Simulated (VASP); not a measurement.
# Ir3S in VASP: a series of runs, part 3 of 3

VASP 6.6.1.

## (5) Single point, PBE

File INCAR:

```
SYSTEM = Ir3S
PREC = Accurate
ENCUT = 400
EDIFF = 1E-6
ISMEAR = 0
SIGMA = 0.1
LREAL = .FALSE.
LASPH = .TRUE.
NELM = 120
ALGO = Normal
ISIF = 2
LWAVE = .FALSE.
LCHARG = .TRUE.
LDIPOL = .TRUE.
IDIPOL = 3
DIPOL = 0.5 0.5 0.364
GGA = PE
LELF = .TRUE.
LVHAR = .TRUE.
LVACPOTAV = .TRUE.
NBANDS = 24
GGA_COMPAT = .FALSE.
NELMDL = -8
```

File KPOINTS:

```
Automatic mesh
0
G
  12 12 1
  0 0 0
```

File POSCAR:

```
Ir3S
1.0
    2.7367600872      0.0000000000      0.0000000000
   -1.3683800436      2.3701037596      0.0000000000
    0.0000000000      0.0000000000     19.8425800674
Ir S
3 1
Direct
    0.6666666667      0.3333333333      0.2015866881
    0.3333333333      0.6666666666      0.3110139949
    0.0000000000      0.0000000000      0.4204382716
    0.0000000000      0.5000000000      0.5213402556
```

Potentials or basis: VASP PAW PBE potentials, release 64 (Ir, S).

On the command line:

```bash
$ cat potpaw_PBE.64/Ir/POTCAR potpaw_PBE.64/S/POTCAR > POTCAR
$ mpirun -np 1 vasp_std > vasp.out
```

OUTCAR:

```text
SYSTEM = Ir3S
   PREC = Accurate
   ENCUT = 400
   EDIFF = 1E-6
   ISMEAR = 0
   LREAL = .FALSE.
   LASPH = .TRUE.
   NELM = 120
   ISIF = 2
   GGA = PE
   NELMDL = -8

 ion  position               nearest neighbor table
   1  0.667  0.333  0.202-   2 2.69   2 2.69   2 2.69
   2  0.333  0.667  0.311-   3 2.69   3 2.69   3 2.69   1 2.69   1 2.69   1 2.69
   3  0.000  0.000  0.420-   4 2.43   4 2.43   2 2.69   2 2.69   2 2.69   4 3.10   4 3.10
   4  0.000  0.500  0.521-   3 2.43   3 2.43   3 3.10   3 3.10

  LATTYP: Found a hexagonal cell.
 ALAT       =     2.7367600872
 C/A-ratio  =     7.2503907669

  Lattice vectors:

 A1 = (   2.7367600872,   0.0000000000,   0.0000000000)
 A2 = (  -1.3683800436,   2.3701037596,   0.0000000000)
 A3 = (   0.0000000000,   0.0000000000,  19.8425800674)

Analysis of symmetry for initial positions (statically):
=====================================================================
 Subroutine PRICEL returns:
 Original cell was already a primitive cell.

 Routine SETGRP: Setting up the symmetry group for a
 hexagonal supercell.

 Subroutine GETGRP returns: Found  2 space group operations
 (whereof  2 operations were pure point group operations)
 out of a pool of 24 trial point group operations.

The static configuration has the point symmetry C_1h.

Analysis of symmetry for dynamics (positions and initial velocities):
=====================================================================
 Subroutine PRICEL returns:
 Original cell was already a primitive cell.

 Routine SETGRP: Setting up the symmetry group for a
 hexagonal supercell.

 Subroutine GETGRP returns: Found  2 space group operations
 (whereof  2 operations were pure point group operations)
 out of a pool of 24 trial point group operations.

The dynamic configuration has the point symmetry C_1h.

 Subroutine INISYM returns: Found  2 space group operations
 (whereof  2 operations are pure point group operations),
 and found     1 'primitive' translations

----------------------------------------------------------------------------------------

                                     Primitive cell

  volume of cell :     128.7070

  direct lattice vectors                    reciprocal lattice vectors
     2.736760087  0.000000000  0.000000000     0.365395566  0.210961228  0.000000000
    -1.368380044  2.370103760  0.000000000     0.000000000  0.421922456  0.000000000
     0.000000000  0.000000000 19.842580067     0.000000000  0.000000000  0.050396672

  length of vectors
     2.736760087  2.736760087 19.842580067     0.421922456  0.421922456  0.050396672

  position of ions in fractional coordinates (direct lattice)
     0.666666667  0.333333333  0.201586688
     0.333333333  0.666666667  0.311013995
     0.000000000  0.000000000  0.420438272
     0.000000000  0.500000000  0.521340256

  ion indices of the primitive-cell ions
   primitive index   ion index
                 1           1
                 2           2
                 3           3
                 4           4

----------------------------------------------------------------------------------------
[... 28 lines left out ...]
  0.083333 -0.000000  0.000000      2.000000
  0.000000  0.083333  0.000000      4.000000
  0.166667 -0.000000  0.000000      2.000000
  0.000000  0.166667  0.000000      4.000000
  0.250000 -0.000000  0.000000      2.000000
[... 16 lines left out ...]
 -0.083333  0.416667  0.000000      4.000000
 -0.416667  0.333333  0.000000      4.000000
 [... further k-points ...]
   k-points           NKPTS =     43   k-points in BZ     NKDIM =     43   number of bands    NBANDS=     24
   number of dos      NEDOS =    301   number of ions     NIONS =      4
   total plane-waves  NPLWV =  45360
   dimension x,y,z NGX =    18 NGY =   18 NGZ =  140
   dimension x,y,z NGXF=    36 NGYF=   36 NGZF=  280
   ions per type =               3   1
   NGX,Y,Z   is equivalent  to a cutoff of  10.93, 10.93, 11.73 a.u.
   NGXF,Y,Z  is equivalent  to a cutoff of  21.87, 21.87, 23.46 a.u.
 SYSTEM =  Ir3S
   PREC   = accura    normal or accurate (medium, high low for compatibility)
   ISTART =      0    job   : 0-new  1-cont  2-samecut
   ICHARG =      2    charge: 1-file 2-atom 10-const
   ISPIN  =      1    spin polarized calculation?
   LNONCOLLINEAR =      F non collinear calculations
   LSORBIT =      F    spin-orbit coupling
   LASPH  =      T    aspherical Exc in radial PAW
   ENCUT  =  400.0 eV  29.40 Ry    5.42 a.u.   4.46  4.46 32.36*2*pi/ulx,y,z
   NELM   =    120;   NELMIN=  2; NELMDL= -8     # of ELM steps
   EDIFF  = 0.1E-05   stopping-criterion for ELM
   LREAL  =      F    real-space projection
   EDIFFG = 0.1E-04   stopping-criterion for IOM
   NSW    =      0    number of steps for IOM
   IBRION =     -1    ionic relax: 0-MD 1-quasi-New 2-CG
   NFREE  =      0    steps in history (QN), initial steepest desc. (CG)
   ISIF   =      2    stress and relaxation
   ISYM   =      2    0-nonsym 1-usesym 2-fastsym
   POTIM  = 0.5000    time-step for ionic-motion
   TEBEG  =    0.0;   TEEND  =   0.0 temperature during run
   PSTRESS=    0.0 pullay stress
   NELECT =      33.0000    total number of electrons
   NUPDOWN=      -1.0000    fix difference up-down
   EMIN   =  10.00;   EMAX   =-10.00  energy-range for DOS
   EFERMI =   0.00;   METHOD = LEGACY
   ISMEAR =     0;   SIGMA  =   0.10  broadening in eV -4-tet -1-fermi 0-gaus
   EFERMI_NEDOS =   21; number of points for ismear=-14 and -15
   IALGO  =     38    algorithm
   IMIX   =      4    mixing-type and parameters
     AMIX     =   0.40;   BMIX     =  1.00
     AMIX_MAG =   1.60;   BMIX_MAG =  1.00
  volume/ion in A,a.u.               =      32.18       217.14
  Fermi-wavevector in a.u.,A,eV,Ry     =   1.040029  1.965370 14.716879  1.081660
  Thomas-Fermi vector in A             =   2.174586
   LORBIT       =      0    0 simple, 1 ext, 2 COOP (PROOUT), +10 PAW based schemes
   GGA     = PE    functional components
   LHFCALC =     F    Hartree Fock is set to
   AEXX    =    0.0000 exact exchange contribution
   IVDW    =     0    specifies the selected vdW correction
   LEPSILON=     F    determine dielectric tensor
   LRPA    =     F    only Hartree local field effects (RPA)
 non-spin polarized calculation
 Gauss-broadening in eV      SIGMA  =   0.10
  energy-cutoff  :      400.00
  volume of cell :      128.71
 maximum number of plane-waves:      2385
 NGX is ok and might be reduce to    18
   NGX =  9   NGY =  9   NGZ = 65

 dipolmoment           0.000000      0.000000      0.019029 electrons x Angstroem

 number of electron      33.0000006 magnetization

 dipolmoment           0.000000      0.000000     -0.037893 electrons x Angstroem

 Free energy of the ion-electron system (eV)
  ---------------------------------------------------
  ext. energy  EPLUGINS =         0.00000000
  ---------------------------------------------------
  free energy    TOTEN  =       -28.74435640 eV

  energy without entropy =      -28.72884652  energy(sigma->0) =      -28.73660146

 E-fermi :   1.7046     XC(G=0):  -6.7244

 val. band max:        1.6977261115   @ k =  -0.1667   0.3333   0.0000
 cond. band min:       1.7125587543   @ k =   0.1667   0.1667   0.0000
 fundamental gap:      0.0148326427
 Fermi energy:         1.7045695883

 k-point     1 :       0.0000    0.0000    0.0000
  band No.  band energies     occupation
      1     -14.8939      2.00000
      2      -8.5864      2.00000
      3      -7.0153      2.00000
      4      -6.0722      2.00000
      5      -3.8446      2.00000
      6      -2.2973      2.00000
[... 637 lines left out ...]
     23       8.2574      0.00000
     24       9.3550      0.00000

 [... further k-points ...]

------------------------ aborting loop because EDIFF is reached ----------------------------------------

  FORCE on cell =-STRESS in cart. coord.  units (eV):
  Direction    XX          YY          ZZ          XY          YZ          ZX
  --------------------------------------------------------------------------------------
  -------------------------------------------------------------------------------------
  Total        1.9061999      1.7303215      2.1571752      0.1523152     -0.2592157     -0.4489749
  in kB       23.7288560     21.5394773     26.8530598      1.8960575     -3.2267817     -5.5889522
  external PRESSURE =      24.0404644 kB  Pullay stress =       0.0000000 kB

 VOLUME and BASIS-vectors are now :
 -----------------------------------------------------------------------------
  energy-cutoff  :      400.00
  volume of cell :      128.71
      direct lattice vectors                 reciprocal lattice vectors
     2.736760087  0.000000000  0.000000000     0.365395566  0.210961228  0.000000000
    -1.368380044  2.370103760  0.000000000     0.000000000  0.421922456  0.000000000
     0.000000000  0.000000000 19.842580067     0.000000000  0.000000000  0.050396672

 POSITION                                       TOTAL-FORCE (eV/Angst)
 -----------------------------------------------------------------------------------
      1.36838      0.79003      4.00000         0.100231      0.057868     -0.171262
     -0.00000      1.58007      6.17132        -0.041461     -0.023937     -0.618038
      0.00000      0.00000      8.34258        -0.006999     -0.004041      0.751719
     -0.68419      1.18505     10.34474        -0.051771     -0.029890      0.037582
 -----------------------------------------------------------------------------------
    total drift:                               -0.000039     -0.000022     -0.000155

  FREE ENERGIE OF THE ION-ELECTRON SYSTEM (eV)
  ---------------------------------------------------
  free  energy   TOTEN  =       -28.7443564009 eV

  energy  without entropy=      -28.7288465216  energy(sigma->0) =      -28.73660146

 vacuum level on the upper side and lower side of the slab         6.143         7.201
```

It took 3.3 min on 1 thread of Intel Xeon 8481C, shared host; peak memory 0.25 GiB.

What came out:

```yaml
Free_energy: -28.7444 eV
Largest_force: 0.752 eV/Å
Band_gap_on_the_k_mesh: zero (an odd number of electrons rules out a gap without spin polarisation)
```

Forces on the atoms (eV/Å):
```
Ir   0.100  0.058 -0.171
Ir  -0.041 -0.024 -0.618
Ir  -0.007 -0.004  0.752
S   -0.052 -0.030  0.038
```

Caveat: spin-orbit coupling is left out, which moves the levels of the heavy elements.

## (6) Overview

```tsv
level	potentials or basis	cell	gap on the mesh (eV)	largest force (eV/Å)
PBE	VASP PAW PBE potentials, release 64 (Ir, S)	a = 2.737, b = 2.737, c = 19.843 Å, angles 90.0, 90.0, 120.0°, 4 atoms, atomic positions A	none	1.01
LDA	VASP PAW LDA potentials, release 64 (Ir, S)	a = 2.737, b = 2.737, c = 19.843 Å, angles 90.0, 90.0, 120.0°, 4 atoms, atomic positions B	none	0.63
PBE	VASP PAW PBE potentials, release 64 (Ir, S)	a = 2.737, b = 2.737, c = 19.843 Å, angles 90.0, 90.0, 120.0°, 4 atoms, atomic positions C	none	0.85
PBE	VASP PAW PBE potentials, release 64 (Ir, S)	a = 2.737, b = 2.737, c = 19.843 Å, angles 90.0, 90.0, 120.0°, 4 atoms, atomic positions B	none	0.75
```

Alike in all rows: task single point; no spin polarisation; k mesh 12 × 12 × 1; cutoff (eV) 400; smearing gaussian 0.1 eV.

Caveats: spin-orbit coupling is left out, which moves the levels of the heavy elements.

Absolute energies hang on the potentials; compare differences alone.

The gap in the log of VASP goes by the Fermi energy; the results here count the filled bands.